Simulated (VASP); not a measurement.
LuAgTe2, 4 atoms in the cell. Symmetry: P3m1, No. 156, trigonal system. The conventional cell has a = 4.396 Å, b = 4.396 Å, c = 7.370 Å, α = 90.00°, β = 90.00°, γ = 120.00°. Ag (site symmetry 3m) has 4 Te at 2.73 to 2.84 Å within 3.6 Å. Within 4.0 Å of Lu (site symmetry 3m) lie 6 Te at 3.00 to 3.09 Å and 3 Ag at 3.96 Å. Within 3.7 Å of Te (site symmetry 3m) lie 3 Ag at 2.84 Å and 3 Lu at 3.09 Å. Within 3.6 Å of Te (site symmetry 3m) lie 1 Ag at 2.73 Å and 3 Lu at 3.00 Å. 

| Quantity | Value |
| --- | --- |
| Program | VASP 6.6.1 |
| Task | single point |
| Functional | PBE |
| Potentials or basis | VASP PAW PBE potentials, release 64 (Ag, Lu, Te) |
| Cutoff | 520 eV |
| k mesh | 6 × 6 × 4 |
| Occupations | gaussian, width 0.05 eV |
| Spin | no spin polarisation |
| Dipole correction | no |
| Further INCAR settings | ALGO = Fast; EDIFF = 1e-06; NBANDS = 32 |

Potentials or basis: VASP PAW PBE potentials, release 64 (Ag, Lu, Te).

Launch:

```console
$ cat potpaw_PBE.64/Ag/POTCAR potpaw_PBE.64/Lu/POTCAR potpaw_PBE.64/Te/POTCAR > POTCAR
$ mpirun -np 1 vasp_std > vasp.out
```

Hardware: 1 thread of Intel(R) Xeon(R) 6975P-C (Granite Rapids) (shared host).

Problem. Estimate the wall time of this run.

Solution. It took 120 s on 1 thread of Intel(R) Xeon(R) 6975P-C (Granite Rapids), with other jobs on the host, peak memory 0.33 GiB. Counts: scf iterations 24, k points 24.
